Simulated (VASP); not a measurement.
Runs of VASP 6.6.1 on CdTe. The structure is that of space group F-43m (No. 216), or close to it. The cells are those of the table. 

| task | cell | k mesh | gap on the mesh (eV) | pressure (GPa) |
| --- | --- | --- | --- | --- |
| single point | a = 4.727 Å, angles 60.0°, 2 atoms | 10 × 10 × 10 | 0.50 | -0.9 |
| relaxation of cell and atoms | relaxed from a = 4.680 Å, angles 60.0°, 2 atoms | 10 × 10 × 10 | (a) | 0.0 |
| single point | a = 4.680 Å, angles 60.0°, 2 atoms | 10 × 10 × 10 | 0.58 | 0.1 |
| single point | a = 4.680 Å, angles 60.0°, 2 atoms | 8 × 8 × 8 | 0.58 | 0.1 |
| single point | a = 4.633 Å, angles 60.0°, 2 atoms | 10 × 10 × 10 | (b) | 1.3 |

Alike in all rows: level PBE; potentials or basis VASP PAW PBE potentials, release 64 (Cd, Te); no spin polarisation; cutoff (eV) 500; smearing gaussian 0.02 eV.

Question: Estimate the missing entries.

Answer: (a) 0.57; (b) 0.67.

Caveats: semilocal functionals underestimate gaps, and a narrow one can read as zero; spin-orbit coupling is left out, which moves the levels of the heavy elements.

A k mesh can miss the band edges, and the runs leave out spin-orbit coupling on Cd, Te.

Wall-clock times with 2 atoms in the input: PBE single point (4 runs), 25 to 47 s each; PBE cell relaxation, 1.7 min. They ran on one MPI rank of Intel Xeon (Emerald Rapids) or Intel Xeon 8481C. Launch command: `mpirun -np 1 vasp_std > vasp.out`. Each time covers all that its run computed. The hosts were shared, so the times are rough.
